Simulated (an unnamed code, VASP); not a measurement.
## InSb in VASP and in the unnamed code

```xyz
4
Lattice="5.3925 0.0000 0.0000 0.0000 5.7498 0.0000 0.0000 0.0000 3.0833" Properties=species:S:1:pos:R:3 pbc="T T T"
In    0.0000    0.0000    0.5311
In    2.6962    2.8749   -0.5311
Sb    2.6962    0.0000    2.2044
Sb    0.0000    2.8749    0.8789
```

Change from the starting cell: volume scaled by 1.02, ions relaxed.

Alike in both runs: functional PBE; k mesh 9 × 8 × 15; occupations fermi-dirac, width 0.05 eV; no spin polarisation.

The unnamed code relaxed the structure, and its values are those at the end. VASP's run is a single point on that final structure, the one shown.

```csv
,VASP,unnamed code
version,VASP 6.6.1,unnamed code
potentials or method,"VASP PAW PBE potentials, release 64 (In_d, Sb)","plane-wave PAW, scalar-relativistic"
plane-wave cutoff (eV),520,420
valence electrons in the cell,36,56
```

|  | VASP | unnamed code | unnamed code less VASP |
| --- | --- | --- | --- |
| pressure (GPa) | 11.6 | 11.6 | +0.01 |

VASP's potentials hold 36 valence electrons a cell and the unnamed code's 56, so a difference there can come from the potentials and not from the codes. The unnamed code's warnings: stress scf threshold loose.

Spin-orbit coupling is off throughout.

Run times:

- unnamed code: 77 s of wall time on 1 thread of an Intel Xeon Platinum 8259CL (Skylake/Cascade Lake), started by `dft run input.yaml --threads 1 --pin off --max-ram 3072MiB --backend cpu --events-out ev --progress --plain --runs-dir out`.

Each time is that of a single run on a host shared with other jobs, which can slow it. The unnamed code's time covers its whole relaxation, of 2 steps. The unnamed code was a development build. These times show the scale of the cost.
